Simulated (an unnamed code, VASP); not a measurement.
Two plane-wave programs on MnSi

The input INCAR:

```
PREC = Accurate
ENCUT = 520
EDIFF = 1E-6
ISMEAR = 0
SIGMA = 0.1
LREAL = F
LASPH = T
NELM = 150
ALGO = Normal
ISIF = 2
LWAVE = F
LCHARG = F
ISPIN = 2
MAGMOM = 4 4 4 4 0 0 0 0
LORBIT = 11
LMAXMIX = 4
GGA = PE
NBANDS = 48
```

KPOINTS

```
Automatic mesh
0
Gamma
  4 4 4
```

Contents of POSCAR:

```
MnSi
1.0
    4.5561299300      0.0000000000      0.0000000000
    0.0000000000      4.5561299300      0.0000000000
    0.0000000000      0.0000000000      4.5561299300
Mn Si
4 4
Direct
    0.1383000000      0.1383000000      0.1383000000
    0.3617000000      0.8617000000      0.6383000000
    0.6383000000      0.3617000000      0.8617000000
    0.8617000000      0.6383000000      0.3617000000
    0.8460999700      0.8460999700      0.8460999700
    0.6539000300      0.1539000300      0.3460999700
    0.3460999700      0.6539000300      0.1539000300
    0.1539000300      0.3460999700      0.6539000300
```

Input for the unnamed code:

```yaml
crystal:
  lattice:
    - [4.55612993, 0.0, 0.0]
    - [0.0, 4.55612993, 0.0]
    - [0.0, 0.0, 4.55612993]
  atoms:
    - { symbol: Mn, position: [0.1383, 0.1383, 0.1383], spin: 4.0 }
    - { symbol: Mn, position: [0.3617, 0.8617, 0.6383], spin: 4.0 }
    - { symbol: Mn, position: [0.6383, 0.3617, 0.8617], spin: 4.0 }
    - { symbol: Mn, position: [0.8617, 0.6383, 0.3617], spin: 4.0 }
    - { symbol: Si, position: [0.84609997, 0.84609997, 0.84609997] }
    - { symbol: Si, position: [0.65390003, 0.15390003, 0.34609997] }
    - { symbol: Si, position: [0.34609997, 0.65390003, 0.15390003] }
    - { symbol: Si, position: [0.15390003, 0.34609997, 0.65390003] }
basis:
  ecutwfc: 420
kpoints:
  mp_grid: { grid: [4, 4, 4] }
hamiltonian:
  xc: pbe
scf:
  occupations: { method: gaussian, width: 0.1 }
  lower_state_search: "off"
output:
  forces: true
  stress: true
  eigenvalues: true
  populations: true
magnetization:
  spin_polarized: true
```

Alike in both runs: task single point; functional PBE; k mesh 4 × 4 × 4; occupations gaussian, width 0.1 eV; collinear spin.

```csv
,VASP,unnamed code
version,VASP 6.6.1,unnamed code
potentials or method,"VASP PAW PBE potentials, release 64 (Mn_pv, Si)","scalar-relativistic, plane waves, PAW"
plane-wave cutoff (eV),520,420
valence electrons in the cell,68,76
```

The unnamed code gave:

* gap on the k mesh at the Fermi level (eV): none
* pressure (GPa): -5.5
* rms of the force components (eV/Å): 0.126
* net moment per atom (μB): 0.50
* size of the moment on the site where the two differ most (μB): 1.02

Q: Estimate VASP's values.

A: gap on the k mesh at the Fermi level (eV): none; pressure (GPa): -5.5; rms of the force components (eV/Å): 0.121; net moment per atom (μB): 0.50; size of the moment on the site where the two differ most (μB): 1.07.

Site moments also hang on the region over which each program counts them. Atom by atom the forces differ by 0.005 eV/Å (rms over components). A gap of «none» marks a metal or a gap that the smearing closes. With one functional, cell and mesh, what is left measures potentials, basis and numerics. VASP's potentials hold 68 valence electrons a cell and the unnamed code's 76, so a difference there can come from the potentials and not from the codes.

How long it took:

- unnamed code: 8.5 s of wall time on 1 thread of an Intel Xeon 6975P-C (Granite Rapids), started by `dft run input.yaml --threads 1 --pin off --max-ram 2560MiB --backend cpu --events-out ev --progress --plain --runs-dir out`.

Each time is that of a single run on a shared host, so it is rough. A time includes anything else that the run computed. The unnamed code was a development build. These times show the scale of the cost.
